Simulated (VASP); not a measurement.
# Cr (P6/mmm) in VASP: notebook, part 2 of 3

VASP 6.6.1.

**3. Single point, r2SCAN (12.05 Å³/atom)**

This run uses another cell than the first one, of 12.05 Å³/atom.

File POSCAR:

```
Cr
1.0
    4.2609846073      0.0000000000      0.0000000000
   -2.1304923037      3.6901209151      0.0000000000
    0.0000000000      0.0000000000      2.2991025282
Cr
3
Direct
    0.0000000000      1.0000000000      0.0000000000
    0.3333333333      0.6666666667      0.5000000000
    0.6666666667      0.3333333333      0.5000000000
```

File INCAR.step1:

```
ALGO = Normal ; EDIFF = 1E-4
ENCUT = 520 ; GGA = PE
ISMEAR = -1 ; LASPH = True
LCHARG = False ; LREAL = False
LWAVE = True ; NBANDS = 25
NELM = 80 ; PREC = Accurate
SIGMA = 0.1
```

File INCAR.step2:

```
ALGO = Normal ; EDIFF = 1E-6
ENCUT = 520 ; ISIF = 2
ISMEAR = -1 ; ISTART = 1
LASPH = True ; LCHARG = False
LMIXTAU = True ; LREAL = False
LWAVE = False ; METAGGA = R2SCAN
NBANDS = 25 ; NELM = 80
PREC = Accurate ; SIGMA = 0.1
```

File KPOINTS:

```
k-points
0
Gamma
  10 10 15
```

Potentials or basis: VASP PAW PBE potentials, release 64 (Cr_pv).

Run with:

```
$ cat potpaw_PBE.64/Cr_pv/POTCAR > POTCAR
$ cp INCAR.step1 INCAR
$ mpirun -np 1 vasp_std > vasp.out
$ cp INCAR.step2 INCAR
$ mpirun -np 1 vasp_std > vasp.out
```

OUTCAR:

```text
EDIFF = 1E-6
   ENCUT = 520
   ISIF = 2
   ISMEAR = -1
   ISTART = 1
   LASPH = True
   LREAL = False
   METAGGA = R2SCAN
   NELM = 80
   PREC = Accurate

 ion  position               nearest neighbor table
   1  0.000  0.000  0.000-   2 2.72   3 2.72   2 2.72   3 2.72   3 2.72   3 2.72   2 2.72   2 2.72
                             3 2.72   3 2.72   2 2.72   2 2.72
   2  0.333  0.667  0.500-   3 2.46   3 2.46   3 2.46   1 2.72   1 2.72   1 2.72   1 2.72   1 2.72
                             1 2.72
   3  0.667  0.333  0.500-   2 2.46   2 2.46   2 2.46   1 2.72   1 2.72   1 2.72   1 2.72   1 2.72
                             1 2.72

  LATTYP: Found a hexagonal cell.
 ALAT       =     4.2609846073
 C/A-ratio  =     0.5395707190

  Lattice vectors:

 A1 = (   4.2609846073,   0.0000000000,   0.0000000000)
 A2 = (  -2.1304923037,   3.6901209151,   0.0000000000)
 A3 = (   0.0000000000,   0.0000000000,   2.2991025282)

Analysis of symmetry for initial positions (statically):
=====================================================================
 Subroutine PRICEL returns:
 Original cell was already a primitive cell.

 Routine SETGRP: Setting up the symmetry group for a
 hexagonal supercell.

 Subroutine GETGRP returns: Found 24 space group operations
 (whereof 24 operations were pure point group operations)
 out of a pool of 24 trial point group operations.

The static configuration has the point symmetry D_6h.

Analysis of symmetry for dynamics (positions and initial velocities):
=====================================================================
 Subroutine PRICEL returns:
 Original cell was already a primitive cell.

 Routine SETGRP: Setting up the symmetry group for a
 hexagonal supercell.

 Subroutine GETGRP returns: Found 24 space group operations
 (whereof 24 operations were pure point group operations)
 out of a pool of 24 trial point group operations.

The dynamic configuration has the point symmetry D_6h.

 Subroutine INISYM returns: Found 24 space group operations
 (whereof 24 operations are pure point group operations),
 and found     1 'primitive' translations

----------------------------------------------------------------------------------------

                                     Primitive cell

  volume of cell :      36.1500

  direct lattice vectors                    reciprocal lattice vectors
     4.260984607  0.000000000  0.000000000     0.234687541  0.135496915  0.000000000
    -2.130492304  3.690120915  0.000000000     0.000000000  0.270993830  0.000000000
     0.000000000  0.000000000  2.299102528     0.000000000  0.000000000  0.434952329

  length of vectors
     4.260984607  4.260984607  2.299102528     0.270993830  0.270993830  0.434952329

  position of ions in fractional coordinates (direct lattice)
     0.000000000  0.000000000  0.000000000
     0.333333333  0.666666667  0.500000000
     0.666666667  0.333333333  0.500000000

  ion indices of the primitive-cell ions
   primitive index   ion index
                 1           1
                 2           2
                 3           3

----------------------------------------------------------------------------------------

 KPOINTS: k-points

Automatic generation of k-mesh.
 Grid dimensions read from file:
 generate k-points for:   10   10   15

 Generating k-lattice:

  Cartesian coordinates                     Fractional coordinates (reciprocal lattice)
     0.023468754  0.013549692  0.000000000     0.100000000  0.000000000  0.000000000
     0.000000000  0.027099383  0.000000000     0.000000000  0.100000000  0.000000000
     0.000000000  0.000000000  0.028996822     0.000000000  0.000000000  0.066666667

  Length of vectors
     0.027099383  0.027099383  0.028996822

  Shift w.r.t. Gamma in fractional coordinates (k-lattice)
     0.000000000  0.000000000  0.000000000

 Subroutine IBZKPT returns following result:
 ===========================================

 Found    112 irreducible k-points:

 Following reciprocal coordinates:
            Coordinates               Weight
  0.000000  0.000000  0.000000      1.000000
  0.100000  0.000000  0.000000      6.000000
  0.200000  0.000000  0.000000      6.000000
  0.300000  0.000000  0.000000      6.000000
  0.400000  0.000000  0.000000      6.000000
  0.500000  0.000000  0.000000      3.000000
[... 16 lines left out ...]
  0.300000  0.100000  0.066667     24.000000
  0.400000  0.100000  0.066667     24.000000
 [... further k-points ...]
   k-points           NKPTS =    112   k-points in BZ     NKDIM =    112   number of bands    NBANDS=     25
   number of dos      NEDOS =    301   number of ions     NIONS =      3
   total plane-waves  NPLWV =  18432
   dimension x,y,z NGX =    32 NGY =   32 NGZ =   18
   dimension x,y,z NGXF=    64 NGYF=   64 NGZF=   36
   ions per type =               3
   NGX,Y,Z   is equivalent  to a cutoff of  12.49, 12.49, 13.02 a.u.
   NGXF,Y,Z  is equivalent  to a cutoff of  24.97, 24.97, 26.03 a.u.
 SYSTEM =  unknown system
   PREC   = accura    normal or accurate (medium, high low for compatibility)
   ISTART =      1    job   : 0-new  1-cont  2-samecut
   ICHARG =      0    charge: 1-file 2-atom 10-const
   ISPIN  =      1    spin polarized calculation?
   LNONCOLLINEAR =      F non collinear calculations
   LSORBIT =      F    spin-orbit coupling
   LASPH  =      T    aspherical Exc in radial PAW
   ENCUT  =  520.0 eV  38.22 Ry    6.18 a.u.   7.92  7.92  4.27*2*pi/ulx,y,z
   NELM   =     80;   NELMIN=  2; NELMDL=  0     # of ELM steps
   EDIFF  = 0.1E-05   stopping-criterion for ELM
   LREAL  =      F    real-space projection
   EDIFFG = 0.1E-04   stopping-criterion for IOM
   NSW    =      0    number of steps for IOM
   IBRION =     -1    ionic relax: 0-MD 1-quasi-New 2-CG
   NFREE  =      0    steps in history (QN), initial steepest desc. (CG)
   ISIF   =      2    stress and relaxation
   ISYM   =      2    0-nonsym 1-usesym 2-fastsym
   POTIM  = 0.5000    time-step for ionic-motion
   TEBEG  =    0.0;   TEEND  =   0.0 temperature during run
   PSTRESS=    0.0 pullay stress
   NELECT =      36.0000    total number of electrons
   NUPDOWN=      -1.0000    fix difference up-down
   EMIN   =  10.00;   EMAX   =-10.00  energy-range for DOS
   EFERMI =   0.00;   METHOD = LEGACY
   ISMEAR =    -1;   SIGMA  =   0.10  broadening in eV -4-tet -1-fermi 0-gaus
   EFERMI_NEDOS =   21; number of points for ismear=-14 and -15
   IALGO  =     38    algorithm
   IMIX   =      4    mixing-type and parameters
     AMIX     =   0.40;   BMIX     =  1.00
     AMIX_MAG =   1.60;   BMIX_MAG =  1.00
  volume/ion in A,a.u.               =      12.05        81.32
  Fermi-wavevector in a.u.,A,eV,Ry     =   1.634830  3.089381 36.363888  2.672670
  Thomas-Fermi vector in A             =   2.726404
   LORBIT       =      0    0 simple, 1 ext, 2 COOP (PROOUT), +10 PAW based schemes
   METAGGA = R2SCAN    functional components
   LHFCALC =     F    Hartree Fock is set to
   AEXX    =    0.0000 exact exchange contribution
   IVDW    =     0    specifies the selected vdW correction
   LEPSILON=     F    determine dielectric tensor
   LRPA    =     F    only Hartree local field effects (RPA)
 non-spin polarized calculation
  energy-cutoff  :      520.00
  volume of cell :       36.15
 maximum number of plane-waves:       986
 NGX is ok and might be reduce to    32
   NGX = 15   NGY = 15   NGZ =  9

 number of electron      35.9999984 magnetization

 Free energy of the ion-electron system (eV)
  ---------------------------------------------------
  ext. energy  EPLUGINS =         0.00000000
  ---------------------------------------------------
  free energy    TOTEN  =       -43.28250120 eV

  energy without entropy =      -43.13260052  energy(sigma->0) =      -43.20755086

 E-fermi :  10.3022     XC(G=0): -14.6609

 val. band max:       10.2978958677   @ k =   0.4000   0.1000   0.4667
 cond. band min:      10.3025711090   @ k =   0.3000   0.2000   0.4667
 fundamental gap:      0.0046752413
 Fermi energy:        10.3022117598

 k-point     1 :       0.0000    0.0000    0.0000
  band No.  band energies     occupation
      1     -34.5130      2.00000
      2     -34.5129      2.00000
      3     -34.4761      2.00000
      4     -34.4760      2.00000
      5     -33.9647      2.00000
      6     -33.9647      2.00000
[... 17 lines left out ...]
     24      13.0904      0.00000
     25      13.0904      0.00000
[... 621 lines left out ...]
      3     -34.3799      2.00000
      4     -34.1999      2.00000
      5     -34.1299      2.00000
      6     -34.0083      2.00000
[... 17 lines left out ...]
     24      12.6407      0.00000
     25      12.7122      0.00000

 [... further k-points ...]
[... 5 lines left out ...]
  --------------------------------------------------------------------------------------
  -------------------------------------------------------------------------------------
  Total       -1.9651847     -1.9651847     -1.7767181      0.0000000      0.0000000      0.0000000
  in kB      -87.0973723    -87.0973723    -78.7444938      0.0000000      0.0000000      0.0000000
  external PRESSURE =     -84.3130795 kB  Pullay stress =       0.0000000 kB

 VOLUME and BASIS-vectors are now :
 -----------------------------------------------------------------------------
  energy-cutoff  :      520.00
  volume of cell :       36.15
      direct lattice vectors                 reciprocal lattice vectors
     4.260984607  0.000000000  0.000000000     0.234687541  0.135496915  0.000000000
    -2.130492304  3.690120915  0.000000000     0.000000000  0.270993830  0.000000000
     0.000000000  0.000000000  2.299102528     0.000000000  0.000000000  0.434952329

 POSITION                                       TOTAL-FORCE (eV/Angst)
 -----------------------------------------------------------------------------------
      0.00000      0.00000      0.00000        -0.000000      0.000000      0.000000
     -0.00000      2.46008      1.14955        -0.000000      0.000000      0.000000
      2.13049      1.23004      1.14955         0.000000      0.000000      0.000000
 -----------------------------------------------------------------------------------
    total drift:                               -0.000000      0.000000      0.000000

  FREE ENERGIE OF THE ION-ELECTRON SYSTEM (eV)
  ---------------------------------------------------
  free  energy   TOTEN  =       -43.2825011951 eV

  energy  without entropy=      -43.1326005181  energy(sigma->0) =      -43.20755086
```

Wall time 2.3 min (1 thread of Intel Xeon 6975P-C (Granite Rapids), shared host); peak memory 0.2 GiB.

Results:

| Property | Result |
| --- | --- |
| Free energy | -43.2825 eV |
| Pressure | -8.4 GPa |
| Band gap on the k mesh | zero (bands 18 and 19 overlap by 0.55 eV) |

Stress tensor (GPa, compression positive):
```
-8.71  0.00  0.00
 0.00 -8.71  0.00
 0.00  0.00 -7.87
```

Levels at points of the mesh, in eV from the Fermi level:
| k point | band 16 | band 17 | band 18 | band 19 | band 20 | band 21 |
| --- | --- | --- | --- | --- | --- | --- |
| (0.00, 0.00, 0.00) | -2.24 | -1.99 | -0.32 | -0.32 | 1.47 | 1.47 |
| (0.50, 0.00, 0.00) | -1.97 | -1.66 | 0.13 | 0.92 | 1.36 | 1.60 |

Caveat: the cell stands under tension; the PAW data sets were made with another functional, which shifts forces and pressure a little; the run has no spin polarisation. Spin polarisation is off, so any magnetic state and its effect on volume and gap are missing.

**4. Single point, r2SCAN (12.51 Å³/atom)**

This run uses another cell than the first one, of 12.51 Å³/atom.

File POSCAR:

```
Cr
1.0
    4.3149268478      0.0000000000      0.0000000000
   -2.1574634239      3.7368362657      0.0000000000
    0.0000000000      0.0000000000      2.3282081817
Cr
3
Direct
    0.0000000000      1.0000000000      0.0000000000
    0.3333333333      0.6666666667      0.5000000000
    0.6666666667      0.3333333333      0.5000000000
```

File INCAR.step1:

```
SYSTEM = Cr
  PREC = Accurate
  ENCUT = 520
  ISMEAR = -1
  SIGMA = 0.1
  LREAL = .False.
  LASPH = .True.
  NELM = 100
  NBANDS = 25
  GGA = PE
  ALGO = Normal
  EDIFF = 1E-4
  LWAVE = .True.
  LCHARG = .False.
```

File INCAR.step2:

```
SYSTEM = Cr
  PREC = Accurate
  ENCUT = 520
  EDIFF = 1E-7
  ISMEAR = -1
  SIGMA = 0.1
  LREAL = .False.
  LASPH = .True.
  NELM = 100
  ALGO = Normal
  ISIF = 2
  LWAVE = .False.
  LCHARG = .False.
  METAGGA = R2SCAN
  LMIXTAU = .True.
  NBANDS = 25
  ISTART = 1
```

File KPOINTS:

```
Automatic mesh
0
Gamma
  10 10 15
  0 0 0
```

Run with:

```
$ cat potpaw_PBE.64/Cr_pv/POTCAR > POTCAR
$ cp INCAR.step1 INCAR
$ mpirun -np 1 vasp_std > vasp.out
$ cp INCAR.step2 INCAR
$ mpirun -np 1 vasp_std > vasp.out
```

Run time: 2.3 min. Hardware: 1 thread of Intel Xeon 6975P-C (Granite Rapids), shared host; peak memory 0.21 GiB.

Results (log left out):

| Item | Value |
| --- | --- |
| Free energy | -43.1754 eV |
| Pressure | -16.1 GPa |
| Band gap on the k mesh | zero (bands 18 and 19 overlap by 0.51 eV) |

Stress tensor (GPa, compression positive):
```
-16.17   0.00   0.00
  0.00 -16.17   0.00
  0.00   0.00 -15.86
```

Levels at points of the mesh, in eV from the Fermi level:
```
           k point  band 15  band 16  band 17  band 18  band 19  band 20  band 21  band 22
(0.00, 0.00, 0.00)    -2.15    -2.15    -1.91    -0.29    -0.29     1.41     1.41     1.48
(0.50, 0.00, 0.00)    -1.93    -1.89    -1.56     0.07     0.89     1.28     1.54     1.61
```

Caveat: the cell stands under tension; the PAW data sets were made with another functional, which shifts forces and pressure a little; the run has no spin polarisation. Spin polarisation is off, so any magnetic state and its effect on volume and gap are missing.

(Continued in part 3 of 3.)
